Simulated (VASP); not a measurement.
# Nb (Im-3m) in VASP: settings compared

The runs below take Nb through single point, with LDA, PBEsol.

All numbers are computed with VASP 6.6.1; they aren't measurements. Logs are shortened: lines on timing, memory, paths and dates and some standing lists are left out, and cuts for length are marked.

## (1) The cell of the first run

Symmetry: Im-3m, No. 229, cubic system. The conventional cell has a = 3.328 Å, b = 3.328 Å, c = 3.328 Å, α = 90.00°, β = 90.00°, γ = 90.00°. Within 3.8 Å of Nb (site symmetry m-3m) lie 14 Nb at 2.88 to 3.33 Å.

## (2) Single point, LDA

Contents of INCAR:

```
SYSTEM = Nb
PREC = Accurate
ENCUT = 500
EDIFF = 1E-6
ISMEAR = -1
SIGMA = 0.05
LREAL = .FALSE.
LASPH = .TRUE.
NELM = 120
ALGO = Normal
ISIF = 2
LWAVE = .FALSE.
LCHARG = .FALSE.
NBANDS = 12
GGA_COMPAT = .FALSE.
```

Contents of KPOINTS:

```
Automatic mesh
0
G
  6 6 6
  0 0 0
```

Contents of POSCAR:

```
Nb
1.0
   -1.6639500000      1.6639500000      1.6639500000
    1.6639500000     -1.6639500000      1.6639500000
    1.6639500000      1.6639500000     -1.6639500000
Nb
1
Direct
    0.0000000000      0.0000000000      0.0000000000
```

Potentials or basis: VASP PAW LDA potentials, release 64 (Nb_sv).

Launch:

```
$ cat potpaw_LDA.64/Nb_sv/POTCAR > POTCAR
$ mpirun -np 1 vasp_std > vasp.out
```

OUTCAR:

```text
SYSTEM = Nb
   PREC = Accurate
   ENCUT = 500
   EDIFF = 1E-6
   ISMEAR = -1
   LREAL = .FALSE.
   LASPH = .TRUE.
   NELM = 120
   ISIF = 2

 ion  position               nearest neighbor table
   1  0.000  0.000  0.000-

  LATTYP: Found a body centered cubic cell.
 ALAT       =     3.3279000000

  Lattice vectors:

 A1 = (  -1.6639500000,   1.6639500000,   1.6639500000)
 A2 = (   1.6639500000,  -1.6639500000,   1.6639500000)
 A3 = (   1.6639500000,   1.6639500000,  -1.6639500000)

Analysis of symmetry for initial positions (statically):
=====================================================================
 Subroutine PRICEL returns:
 Original cell was already a primitive cell.

 Routine SETGRP: Setting up the symmetry group for a
 body centered cubic supercell.

 Subroutine GETGRP returns: Found 48 space group operations
 (whereof 48 operations were pure point group operations)
 out of a pool of 48 trial point group operations.

The static configuration has the point symmetry O_h .

Analysis of symmetry for dynamics (positions and initial velocities):
=====================================================================
 Subroutine PRICEL returns:
 Original cell was already a primitive cell.

 Routine SETGRP: Setting up the symmetry group for a
 body centered cubic supercell.

 Subroutine GETGRP returns: Found 48 space group operations
 (whereof 48 operations were pure point group operations)
 out of a pool of 48 trial point group operations.

The dynamic configuration has the point symmetry O_h .

 Subroutine INISYM returns: Found 48 space group operations
 (whereof 48 operations are pure point group operations),
 and found     1 'primitive' translations

----------------------------------------------------------------------------------------

                                     Primitive cell

  volume of cell :      18.4281

  direct lattice vectors                    reciprocal lattice vectors
    -1.663950000  1.663950000  1.663950000     0.000000000  0.300489798  0.300489798
     1.663950000 -1.663950000  1.663950000     0.300489798  0.000000000  0.300489798
     1.663950000  1.663950000 -1.663950000     0.300489798  0.300489798  0.000000000

  length of vectors
     2.882045941  2.882045941  2.882045941     0.424956748  0.424956748  0.424956748

  position of ions in fractional coordinates (direct lattice)
     0.000000000  0.000000000  0.000000000

  ion indices of the primitive-cell ions
[... 71 lines left out ...]
   ISIF   =      2    stress and relaxation
   ISYM   =      2    0-nonsym 1-usesym 2-fastsym
   POTIM  = 0.5000    time-step for ionic-motion
   TEBEG  =    0.0;   TEEND  =   0.0 temperature during run
   PSTRESS=    0.0 pullay stress
   NELECT =      13.0000    total number of electrons
   NUPDOWN=      -1.0000    fix difference up-down
   EMIN   =  10.00;   EMAX   =-10.00  energy-range for DOS
   EFERMI =   0.00;   METHOD = LEGACY
   ISMEAR =    -1;   SIGMA  =   0.05  broadening in eV -4-tet -1-fermi 0-gaus
   EFERMI_NEDOS =   21; number of points for ismear=-14 and -15
   IALGO  =     38    algorithm
   IMIX   =      4    mixing-type and parameters
     AMIX     =   0.40;   BMIX     =  1.00
     AMIX_MAG =   1.60;   BMIX_MAG =  1.00
  volume/ion in A,a.u.               =      18.43       124.36
  Fermi-wavevector in a.u.,A,eV,Ry     =   1.457345  2.753983 28.896790  2.123854
  Thomas-Fermi vector in A             =   2.574157
   LORBIT       =      0    0 simple, 1 ext, 2 COOP (PROOUT), +10 PAW based schemes
   GGA     = CA    functional components
   LHFCALC =     F    Hartree Fock is set to
   AEXX    =    0.0000 exact exchange contribution
   IVDW    =     0    specifies the selected vdW correction
   LEPSILON=     F    determine dielectric tensor
   LRPA    =     F    only Hartree local field effects (RPA)
 non-spin polarized calculation
  energy-cutoff  :      500.00
  volume of cell :       18.43
 maximum number of plane-waves:       476
 NGX is ok and might be reduce to    24

 number of electron      12.9999999 magnetization

 Free energy of the ion-electron system (eV)
  ---------------------------------------------------
  ext. energy  EPLUGINS =         0.00000000
  ---------------------------------------------------
  free energy    TOTEN  =       -11.19401219 eV

  energy without entropy =      -11.18628615  energy(sigma->0) =      -11.19014917

 E-fermi :  10.7737     XC(G=0): -12.5865

 val. band max:       10.6408515643   @ k =   0.3333   0.1667   0.1667
 cond. band min:      10.8186428615   @ k =   0.1667   0.0000   0.0000
 fundamental gap:      0.1777912972
 Fermi energy:        10.7736550178

 k-point     1 :       0.0000    0.0000    0.0000
  band No.  band energies     occupation
      1     -43.3320      2.00000
      2     -18.8344      2.00000
      3     -18.8344      2.00000
      4     -18.8344      2.00000
      5       4.7971      2.00000
      6      11.0739      0.00492
      7      11.0739      0.00492
      8      11.0739      0.00492
      9      13.8884      0.00000
     10      13.8884      0.00000
     11      24.8501      0.00000
     12      24.8501      0.00000
[... 211 lines left out ...]
 k-point    16 :       0.5000    0.5000    0.5000
  band No.  band energies     occupation
      1     -42.9398      2.00000
      2     -19.7186      2.00000
      3     -19.7186      2.00000
      4     -19.7186      2.00000
      5       7.0846      2.00000
      6       7.0846      2.00000
      7      16.2033      0.00000
      8      16.2033      0.00000
      9      16.2033      0.00000
     10      19.5659      0.00000
     11      19.5659      0.00000
     12      19.5659      0.00000

------------------------ aborting loop because EDIFF is reached ----------------------------------------

  FORCE on cell =-STRESS in cart. coord.  units (eV):
  Direction    XX          YY          ZZ          XY          YZ          ZX
  --------------------------------------------------------------------------------------
  -------------------------------------------------------------------------------------
  Total       -1.7206904     -1.7206904     -1.7206904      0.0000000      0.0000000     -0.0000000
  in kB     -149.6003164   -149.6003164   -149.6003164      0.0000000      0.0000000     -0.0000000
  external PRESSURE =    -149.6003164 kB  Pullay stress =       0.0000000 kB

 VOLUME and BASIS-vectors are now :
 -----------------------------------------------------------------------------
  energy-cutoff  :      500.00
  volume of cell :       18.43
      direct lattice vectors                 reciprocal lattice vectors
    -1.663950000  1.663950000  1.663950000     0.000000000  0.300489798  0.300489798
     1.663950000 -1.663950000  1.663950000     0.300489798  0.000000000  0.300489798
     1.663950000  1.663950000 -1.663950000     0.300489798  0.300489798  0.000000000

 POSITION                                       TOTAL-FORCE (eV/Angst)
 -----------------------------------------------------------------------------------
      0.00000      0.00000      0.00000        -0.000000      0.000000     -0.000000
 -----------------------------------------------------------------------------------
    total drift:                                0.000000      0.000000     -0.000000

  FREE ENERGIE OF THE ION-ELECTRON SYSTEM (eV)
  ---------------------------------------------------
  free  energy   TOTEN  =       -11.1940121940 eV

  energy  without entropy=      -11.1862861494  energy(sigma->0) =      -11.19014917
```

It took 5.1 s on 1 thread of Intel Xeon 8259CL, shared host; peak memory 0.12 GiB.

What came out:

| Quantity | Value |
| --- | --- |
| Free energy | -11.1940 eV |
| Pressure | -15.0 GPa |
| Band gap on the k mesh | zero (an odd number of electrons rules out a gap without spin polarisation) |

Caveat: the k points lie up to 0.45 Å⁻¹ apart, too coarse for converged energies and pressures of a metal.

## (3) Single point, PBEsol

Contents of INCAR:

```
ALGO = Normal
EDIFF = 1E-6
ENCUT = 500
GGA = PS
GGA_COMPAT = False
ISIF = 2
ISMEAR = -1
LASPH = True
LCHARG = True
LELF = True
LREAL = False
LVHAR = True
LWAVE = False
NBANDS = 12
NELM = 120
PREC = Accurate
SIGMA = 0.05
```

Contents of KPOINTS:

```
k-points
0
Gamma
  6 6 6
```

POSCAR is that of step 2.

Potentials or basis: VASP PAW PBE potentials, release 64 (Nb_sv).

Launch:

```
$ cat potpaw_PBE.64/Nb_sv/POTCAR > POTCAR
$ mpirun -np 1 vasp_std > vasp.out
```

OUTCAR:

```text
EDIFF = 1E-6
   ENCUT = 500
   GGA = PS
   ISIF = 2
   ISMEAR = -1
   LASPH = True
   LREAL = False
   NELM = 120
   PREC = Accurate

 ion  position               nearest neighbor table
   1  0.000  0.000  0.000-

  LATTYP: Found a body centered cubic cell.
 ALAT       =     3.3279000000

  Lattice vectors:

 A1 = (  -1.6639500000,   1.6639500000,   1.6639500000)
 A2 = (   1.6639500000,  -1.6639500000,   1.6639500000)
 A3 = (   1.6639500000,   1.6639500000,  -1.6639500000)

Analysis of symmetry for initial positions (statically):
=====================================================================
 Subroutine PRICEL returns:
 Original cell was already a primitive cell.

 Routine SETGRP: Setting up the symmetry group for a
 body centered cubic supercell.

 Subroutine GETGRP returns: Found 48 space group operations
 (whereof 48 operations were pure point group operations)
 out of a pool of 48 trial point group operations.

The static configuration has the point symmetry O_h .

Analysis of symmetry for dynamics (positions and initial velocities):
=====================================================================
 Subroutine PRICEL returns:
 Original cell was already a primitive cell.

 Routine SETGRP: Setting up the symmetry group for a
 body centered cubic supercell.

 Subroutine GETGRP returns: Found 48 space group operations
 (whereof 48 operations were pure point group operations)
 out of a pool of 48 trial point group operations.

The dynamic configuration has the point symmetry O_h .

 Subroutine INISYM returns: Found 48 space group operations
 (whereof 48 operations are pure point group operations),
 and found     1 'primitive' translations

----------------------------------------------------------------------------------------

[... 104 lines left out ...]
  Thomas-Fermi vector in A             =   2.574157
   LORBIT       =      0    0 simple, 1 ext, 2 COOP (PROOUT), +10 PAW based schemes
   GGA     = PS    functional components
   LHFCALC =     F    Hartree Fock is set to
   AEXX    =    0.0000 exact exchange contribution
   IVDW    =     0    specifies the selected vdW correction
   LEPSILON=     F    determine dielectric tensor
   LRPA    =     F    only Hartree local field effects (RPA)
 non-spin polarized calculation
  energy-cutoff  :      500.00
  volume of cell :       18.43
 maximum number of plane-waves:       476
 NGX is ok and might be reduce to    24

 number of electron      12.9999999 magnetization

 Free energy of the ion-electron system (eV)
  ---------------------------------------------------
  ext. energy  EPLUGINS =         0.00000000
  ---------------------------------------------------
  free energy    TOTEN  =       -10.91085421 eV

  energy without entropy =      -10.90266241  energy(sigma->0) =      -10.90675831

 E-fermi :  10.8327     XC(G=0): -12.4992

 val. band max:       10.6738330625   @ k =   0.3333   0.1667   0.1667
 cond. band min:      10.8928349884   @ k =   0.1667   0.0000   0.0000
 fundamental gap:      0.2190019260
 Fermi energy:        10.8327181973

 k-point     1 :       0.0000    0.0000    0.0000
  band No.  band energies     occupation
      1     -43.4778      2.00000
      2     -18.8466      2.00000
      3     -18.8466      2.00000
      4     -18.8466      2.00000
      5       4.8067      2.00000
      6      11.1566      0.00307
      7      11.1566      0.00307
      8      11.1566      0.00307
      9      13.9827      0.00000
     10      13.9827      0.00000
     11      24.8759      0.00000
     12      24.8759      0.00000
[... 211 lines left out ...]
 k-point    16 :       0.5000    0.5000    0.5000
  band No.  band energies     occupation
      1     -43.0916      2.00000
      2     -19.7248      2.00000
      3     -19.7248      2.00000
      4     -19.7248      2.00000
      5       7.1440      2.00000
      6       7.1440      2.00000
      7      16.2826      0.00000
      8      16.2826      0.00000
      9      16.2826      0.00000
     10      19.5975      0.00000
     11      19.5975      0.00000
     12      19.5975      0.00000

------------------------ aborting loop because EDIFF is reached ----------------------------------------

  FORCE on cell =-STRESS in cart. coord.  units (eV):
  Direction    XX          YY          ZZ          XY          YZ          ZX
  --------------------------------------------------------------------------------------
  -------------------------------------------------------------------------------------
  Total       -1.3077897     -1.3077897     -1.3077897      0.0000000      0.0000000      0.0000000
  in kB     -113.7018939   -113.7018939   -113.7018939      0.0000000      0.0000000      0.0000000
  external PRESSURE =    -113.7018939 kB  Pullay stress =       0.0000000 kB

 VOLUME and BASIS-vectors are now :
 -----------------------------------------------------------------------------
  energy-cutoff  :      500.00
  volume of cell :       18.43
      direct lattice vectors                 reciprocal lattice vectors
    -1.663950000  1.663950000  1.663950000     0.000000000  0.300489798  0.300489798
     1.663950000 -1.663950000  1.663950000     0.300489798  0.000000000  0.300489798
     1.663950000  1.663950000 -1.663950000     0.300489798  0.300489798  0.000000000

 POSITION                                       TOTAL-FORCE (eV/Angst)
 -----------------------------------------------------------------------------------
      0.00000      0.00000      0.00000        -0.000000      0.000000      0.000000
 -----------------------------------------------------------------------------------
    total drift:                                0.000000      0.000000      0.000000

  FREE ENERGIE OF THE ION-ELECTRON SYSTEM (eV)
  ---------------------------------------------------
  free  energy   TOTEN  =       -10.9108542071 eV

  energy  without entropy=      -10.9026624071  energy(sigma->0) =      -10.90675831
```

OSZICAR:

```text
N       E                     dE             d eps       ncg     rms          rms(c)
DAV:   1     0.106591143223E+03    0.10659E+03   -0.71260E+03   384   0.105E+03
DAV:   2    -0.681146759904E+01   -0.11340E+03   -0.10952E+03   428   0.378E+02
DAV:   3    -0.110966260788E+02   -0.42852E+01   -0.40928E+01   564   0.628E+01
DAV:   4    -0.113683177267E+02   -0.27169E+00   -0.26928E+00   516   0.146E+01
DAV:   5    -0.113851669928E+02   -0.16849E-01   -0.16832E-01   564   0.296E+00    0.714E+00
DAV:   6    -0.109542140215E+02    0.43095E+00   -0.66437E-01   616   0.996E+00    0.242E+00
DAV:   7    -0.109073673773E+02    0.46847E-01   -0.16358E-01   632   0.485E+00    0.881E-01
DAV:   8    -0.109108400542E+02   -0.34727E-02   -0.11522E-02   468   0.141E+00    0.669E-02
DAV:   9    -0.109108473899E+02   -0.73357E-05   -0.69765E-04   536   0.200E-01    0.354E-02
DAV:  10    -0.109108575679E+02   -0.10178E-04   -0.36739E-05   520   0.530E-02    0.210E-02
DAV:  11    -0.109108545710E+02    0.29969E-05   -0.75520E-06   484   0.436E-02    0.396E-03
DAV:  12    -0.109108542071E+02    0.36387E-06   -0.15264E-07   264   0.554E-03
   1 F= -.10910854E+02 E0= -.10906758E+02  d E =-.819180E-02
```

It took 5.6 s on 1 thread of Intel Xeon 8259CL, shared host; peak memory 0.14 GiB.

Results:

| Quantity | Value |
| --- | --- |
| Free energy | -10.9109 eV |
| Pressure | -11.4 GPa |
| Band gap on the k mesh | zero (an odd number of electrons rules out a gap without spin polarisation) |

Levels at points of the mesh, in eV from the Fermi level:
```
           k point  band 3  band 4  band 5  band 6  band 7  band 8  band 9  band 10
(0.00, 0.00, 0.00)  -29.68  -29.68   -6.03    0.32    0.32    0.32    3.15     3.15
(0.50, 0.00, 0.00)  -30.08  -29.69   -3.73   -1.66    2.07    3.18    3.84     6.20
(0.50, 0.50, 0.50)  -30.56  -30.56   -3.69   -3.69    5.45    5.45    5.45     8.76
```

Caveat: the k points lie up to 0.45 Å⁻¹ apart, too coarse for converged energies and pressures of a metal; the PAW data sets were made with another functional, which shifts forces and pressure a little.

The gap in the log of VASP goes by the Fermi energy; the results here count the filled bands.